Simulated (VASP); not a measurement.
# GeW (Pm-3m) in VASP: a series of runs

GeW is run at these levels: PBE; tasks: relaxation of cell and atoms, single point.

Program: VASP 6.6.1. These are calculated values, not measurements. Logs are shortened: lines on timing, memory, paths and dates and some standing lists are left out, and cuts for length are marked.

### 1 The cell of the first run

The structure is cubic, space group Pm-3m (No. 221). The conventional cell has a = 3.377 Å, b = 3.377 Å, c = 3.377 Å, α = 90.00°, β = 90.00°, γ = 90.00°. Ge (site symmetry m-3m) has 8 W at 2.92 Å and 6 Ge at 3.38 Å within 3.9 Å. W (site symmetry m-3m) has 8 Ge at 2.92 Å and 6 W at 3.38 Å within 3.9 Å.

The cell was generated, and may not be a known phase.

### 2 Relaxation of cell and atoms, PBE

The input, INCAR:

```
SYSTEM = GeW
PREC = Accurate ; ENCUT = 500
EDIFF = 1E-7 ; ISMEAR = 0
SIGMA = 0.1 ; LREAL = .FALSE.
LASPH = .TRUE. ; NELM = 120
ALGO = Normal ; ISIF = 3
LWAVE = .FALSE. ; LCHARG = .FALSE.
GGA = PE ; IBRION = 2
NSW = 90 ; EDIFFG = -0.04
GGA_COMPAT = .FALSE. ; NELMIN = 4
```

The input, KPOINTS:

```
Automatic mesh
0
G
  6 6 6
  0 0 0
```

The input, POSCAR:

```
GeW
1.0
    3.3771410000      0.0000000000      0.0000000000
    0.0000000000      3.3771410000      0.0000000000
    0.0000000000      0.0000000000      3.3771410000
Ge W
1 1
Direct
    0.5000000000      0.5000000000      0.5000000000
    0.0000000000      0.0000000000      0.0000000000
```

Potentials or basis: VASP PAW PBE potentials, release 64 (Ge_d, W_sv).

Run with:

```bash
> cat potpaw_PBE.64/Ge_d/POTCAR potpaw_PBE.64/W_sv/POTCAR > POTCAR
> mpirun -np 1 vasp_std > vasp.out
```

OUTCAR:

```text
SYSTEM = GeW
   PREC = Accurate
   ENCUT = 500
   EDIFF = 1E-7
   ISMEAR = 0
   LREAL = .FALSE.
   LASPH = .TRUE.
   NELM = 120
   ISIF = 3
   GGA = PE
   IBRION = 2
   NSW = 90
   EDIFFG = -0.04
   NELMIN = 4

 ion  position               nearest neighbor table
   1  0.500  0.500  0.500-   2 2.92   2 2.92   2 2.92   2 2.92   2 2.92   2 2.92   2 2.92   2 2.92

   2  0.000  0.000  0.000-   1 2.92   1 2.92   1 2.92   1 2.92   1 2.92   1 2.92   1 2.92   1 2.92

  LATTYP: Found a simple cubic cell.
 ALAT       =     3.3771410000

  Lattice vectors:

 A1 = (   3.3771410000,   0.0000000000,   0.0000000000)
 A2 = (   0.0000000000,   3.3771410000,   0.0000000000)
 A3 = (   0.0000000000,   0.0000000000,   3.3771410000)

Analysis of symmetry for initial positions (statically):
=====================================================================
 Subroutine PRICEL returns:
 Original cell was already a primitive cell.

 Routine SETGRP: Setting up the symmetry group for a
 simple cubic supercell.

 Subroutine GETGRP returns: Found 48 space group operations
 (whereof 48 operations were pure point group operations)
 out of a pool of 48 trial point group operations.

The static configuration has the point symmetry O_h .

Analysis of symmetry for dynamics (positions and initial velocities):
=====================================================================
 Subroutine PRICEL returns:
 Original cell was already a primitive cell.

 Routine SETGRP: Setting up the symmetry group for a
 simple cubic supercell.

 Subroutine GETGRP returns: Found 48 space group operations
 (whereof 48 operations were pure point group operations)
 out of a pool of 48 trial point group operations.

The dynamic configuration has the point symmetry O_h .

 Subroutine INISYM returns: Found 48 space group operations
 (whereof 48 operations are pure point group operations),
 and found     1 'primitive' translations

----------------------------------------------------------------------------------------

                                     Primitive cell

  volume of cell :      38.5166

  direct lattice vectors                    reciprocal lattice vectors
     3.377141000  0.000000000  0.000000000     0.296108454  0.000000000  0.000000000
     0.000000000  3.377141000  0.000000000     0.000000000  0.296108454  0.000000000
     0.000000000  0.000000000  3.377141000     0.000000000  0.000000000  0.296108454

  length of vectors
     3.377141000  3.377141000  3.377141000     0.296108454  0.296108454  0.296108454

  position of ions in fractional coordinates (direct lattice)
     0.500000000  0.500000000  0.500000000
     0.000000000  0.000000000  0.000000000

  ion indices of the primitive-cell ions
   primitive index   ion index
                 1           1
[... 56 lines left out ...]
   NGX,Y,Z   is equivalent  to a cutoff of  13.78, 13.78, 13.78 a.u.
   NGXF,Y,Z  is equivalent  to a cutoff of  27.57, 27.57, 27.57 a.u.
 SYSTEM =  GeW
   PREC   = accura    normal or accurate (medium, high low for compatibility)
   ISTART =      0    job   : 0-new  1-cont  2-samecut
   ICHARG =      2    charge: 1-file 2-atom 10-const
   ISPIN  =      1    spin polarized calculation?
   LNONCOLLINEAR =      F non collinear calculations
   LSORBIT =      F    spin-orbit coupling
   LASPH  =      T    aspherical Exc in radial PAW
   ENCUT  =  500.0 eV  36.75 Ry    6.06 a.u.   6.16  6.16  6.16*2*pi/ulx,y,z
   NELM   =    120;   NELMIN=  4; NELMDL= -5     # of ELM steps
   EDIFF  = 0.1E-06   stopping-criterion for ELM
   LREAL  =      F    real-space projection
   EDIFFG = -.4E-01   stopping-criterion for IOM
   NSW    =     90    number of steps for IOM
   IBRION =      2    ionic relax: 0-MD 1-quasi-New 2-CG
   NFREE  =      1    steps in history (QN), initial steepest desc. (CG)
   ISIF   =      3    stress and relaxation
   ISYM   =      2    0-nonsym 1-usesym 2-fastsym
   POTIM  = 0.5000    time-step for ionic-motion
   TEBEG  =    0.0;   TEEND  =   0.0 temperature during run
   PSTRESS=    0.0 pullay stress
   NELECT =      28.0000    total number of electrons
   NUPDOWN=      -1.0000    fix difference up-down
   EMIN   =  10.00;   EMAX   =-10.00  energy-range for DOS
   EFERMI =   0.00;   METHOD = LEGACY
   ISMEAR =     0;   SIGMA  =   0.10  broadening in eV -4-tet -1-fermi 0-gaus
   EFERMI_NEDOS =   21; number of points for ismear=-14 and -15
   IALGO  =     38    algorithm
   IMIX   =      4    mixing-type and parameters
     AMIX     =   0.40;   BMIX     =  1.00
     AMIX_MAG =   1.60;   BMIX_MAG =  1.00
  volume/ion in A,a.u.               =      19.26       129.96
  Fermi-wavevector in a.u.,A,eV,Ry     =   1.472013  2.781701 29.481407  2.166822
  Thomas-Fermi vector in A             =   2.587079
   LORBIT       =      0    0 simple, 1 ext, 2 COOP (PROOUT), +10 PAW based schemes
   GGA     = PE    functional components
   LHFCALC =     F    Hartree Fock is set to
   AEXX    =    0.0000 exact exchange contribution
   IVDW    =     0    specifies the selected vdW correction
   LEPSILON=     F    determine dielectric tensor
   LRPA    =     F    only Hartree local field effects (RPA)
 conjugate gradient relaxation of ions
 non-spin polarized calculation
 Gauss-broadening in eV      SIGMA  =   0.10
  energy-cutoff  :      500.00
  volume of cell :       38.52
 maximum number of plane-waves:      1000
 NGX is ok and might be reduce to    28
   NGX = 13   NGY = 13   NGZ = 13

--------------------------------------- Ionic step        1  -------------------------------------------

 number of electron      28.0000009 magnetization

 Free energy of the ion-electron system (eV)
  ---------------------------------------------------
  ext. energy  EPLUGINS =         0.00000000
  ---------------------------------------------------
  free energy    TOTEN  =       -15.74649919 eV

  energy without entropy =      -15.72261484  energy(sigma->0) =      -15.73455702

 E-fermi :   7.5498     XC(G=0): -11.9104

 val. band max:        7.5410586011   @ k =   0.5000   0.3333   0.1667
 cond. band min:       7.5506957329   @ k =   0.5000   0.5000   0.3333
 fundamental gap:      0.0096371318
 Fermi energy:         7.5498344909

 k-point     1 :       0.0000    0.0000    0.0000
  band No.  band energies     occupation
      1     -66.8952      2.00000
      2     -30.9641      2.00000
      3     -30.9641      2.00000
      4     -30.9641      2.00000
      5     -16.7892      2.00000
      6     -16.7892      2.00000
[... 552 lines left out ...]
--------------------------------------- Ionic step        5  -------------------------------------------

 number of electron      27.9999991 magnetization

 Free energy of the ion-electron system (eV)
  ---------------------------------------------------
  ext. energy  EPLUGINS =         0.00000000
  ---------------------------------------------------
  free energy    TOTEN  =       -16.54939206 eV

  energy without entropy =      -16.52711787  energy(sigma->0) =      -16.53825497

 E-fermi :  10.2947     XC(G=0): -13.0886

 val. band max:       10.2642712040   @ k =   0.5000   0.3333   0.1667
 cond. band min:      10.3129936807   @ k =   0.5000   0.3333   0.1667
 fundamental gap:      0.0487224767
 Fermi energy:        10.2947016937

 k-point     1 :       0.0000    0.0000    0.0000
  band No.  band energies     occupation
      1     -63.7999      2.00000
      2     -27.9157      2.00000
      3     -27.9157      2.00000
      4     -27.9157      2.00000
      5     -14.1557      2.00000
      6     -14.1557      2.00000
[... 438 lines left out ...]
  FREE ENERGIE OF THE ION-ELECTRON SYSTEM (eV)
  ---------------------------------------------------
  free  energy   TOTEN  =       -16.5493920647 eV

  energy  without entropy=      -16.5271178746  energy(sigma->0) =      -16.53825497

 reached required accuracy - stopping structural energy minimisation
```

OSZICAR:

```text
N       E                     dE             d eps       ncg     rms          rms(c)
DAV:   1     0.202675134171E+03    0.20268E+03   -0.14940E+04   760   0.332E+03
DAV:   2     0.268272110257E+00   -0.20241E+03   -0.19879E+03   740   0.557E+02
DAV:   3    -0.165649214953E+02   -0.16833E+02   -0.16302E+02   874   0.126E+02
[... 54 lines left out ...]
DAV:   4    -0.165494302138E+02    0.52314E-03   -0.70710E-04   916   0.354E-01    0.953E-02
DAV:   5    -0.165493960534E+02    0.34160E-04   -0.11054E-04   794   0.176E-01    0.733E-03
DAV:   6    -0.165493920925E+02    0.39609E-05   -0.11637E-05   766   0.644E-02    0.414E-03
DAV:   7    -0.165493919683E+02    0.12420E-06   -0.35871E-07   680   0.559E-03    0.199E-03
DAV:   8    -0.165493920647E+02   -0.96396E-07   -0.61945E-08   366   0.514E-03
   5 F= -.16549392E+02 E0= -.16538255E+02  d E =-.802893E+00
```

CONTCAR:

```text
GeW
   1.00000000000000
     3.1387152499443953   -0.0000000000000000   -0.0000000000000000
    -0.0000000000000000    3.1387152499443953   -0.0000000000000000
     0.0000000000000000    0.0000000000000000    3.1387152499443953
  Ge              W
     1     1
Direct
     0.5000000000000000    0.5000000000000000    0.5000000000000000
     0.0000000000000000    0.0000000000000000    0.0000000000000000

  0.00000000E+00  0.00000000E+00  0.00000000E+00
  0.00000000E+00  0.00000000E+00  0.00000000E+00
```

Run time: 65 s. Hardware: 1 thread of Intel Xeon (Emerald Rapids), shared host; peak memory 0.18 GiB.

Results:

```
Free energy                           : -16.5494 eV
Relaxed volume                        : 15.46 Å³/atom
Relaxed cell                          : a = 3.139 Å, b = 3.139 Å, c = 3.139 Å, α = 90.00°, β = 90.00°, γ = 90.00°
Space group after relaxing (to 0.1 Å) : Pm-3m (No. 221)
Pressure after relaxing               : 0.0 GPa
Band gap on the k mesh                : zero (bands 14 and 15 overlap by 3.89 eV)
```

Final structure:
```cif
data_structure
_symmetry_space_group_name_H-M 'P 1'
_symmetry_Int_Tables_number 1
_cell_length_a 3.1387
_cell_length_b 3.1387
_cell_length_c 3.1387
_cell_angle_alpha 90.000
_cell_angle_beta 90.000
_cell_angle_gamma 90.000
_cell_volume 30.92
loop_
_atom_site_label
_atom_site_type_symbol
_atom_site_fract_x
_atom_site_fract_y
_atom_site_fract_z
_atom_site_occupancy
Ge1 Ge 0.50000 0.50000 0.50000 1
W1 W 0.00000 0.00000 0.00000 1
```

Caveat: the volume moved by over 15 % at a fixed basis, so the end points are rough; spin-orbit coupling is left out, which moves the levels of the heavy elements.

### 3 Single point, PBE

The input, INCAR:

```
PREC = Accurate
ENCUT = 500
EDIFF = 1E-6
ISMEAR = 0
SIGMA = 0.1
LREAL = F
LASPH = T
NELM = 120
ALGO = Normal
ISIF = 2
LWAVE = F
LCHARG = T
GGA = PE
LELF = T
LVHAR = T
NBANDS = 21
GGA_COMPAT = F
```

The input, KPOINTS:

```
regular mesh
0
Gamma
  6 6 6
```

POSCAR is that of step 2.

Potentials or basis: VASP PAW PBE potentials, release 64 (Ge_d, W_sv).

Run with:

```bash
> cat potpaw_PBE.64/Ge_d/POTCAR potpaw_PBE.64/W_sv/POTCAR > POTCAR
> mpirun -np 1 vasp_std > vasp.out
```

Run time: 12 s. Hardware: 1 thread of Intel Xeon 8481C, shared host; peak memory 0.16 GiB.

It converged, with:

| Item | Value |
| --- | --- |
| Free energy | -15.7465 eV |
| Pressure | -27.5 GPa |
| Band gap on the k mesh | zero (bands 14 and 15 overlap by 2.71 eV) |

Levels at points of the mesh, in eV from the Fermi level:
| k point | band 10 | band 11 | band 12 | band 13 | band 14 | band 15 | band 16 | band 17 | band 18 | band 19 |
| --- | --- | --- | --- | --- | --- | --- | --- | --- | --- | --- |
| (0.00, 0.00, 0.00) | -11.30 | -2.41 | -2.41 | 1.07 | 1.07 | 1.07 | 1.83 | 1.83 | 1.83 | 3.97 |
| (0.50, 0.00, 0.00) | -8.77 | -6.50 | -1.82 | -1.41 | -1.41 | 1.24 | 2.30 | 6.97 | 7.00 | 7.01 |
| (0.50, 0.50, 0.00) | -8.19 | -3.07 | -3.07 | -2.72 | -0.17 | -0.17 | 2.13 | 2.35 | 3.45 | 4.22 |
| (0.50, 0.50, 0.50) | -5.62 | -4.47 | -4.47 | -4.47 | 2.44 | 2.44 | 2.97 | 2.97 | 2.97 | 5.48 |

Caveat: the cell stands under tension; spin-orbit coupling is left out, which moves the levels of the heavy elements.

The gap in the log of VASP goes by the Fermi energy; the results here count the filled bands.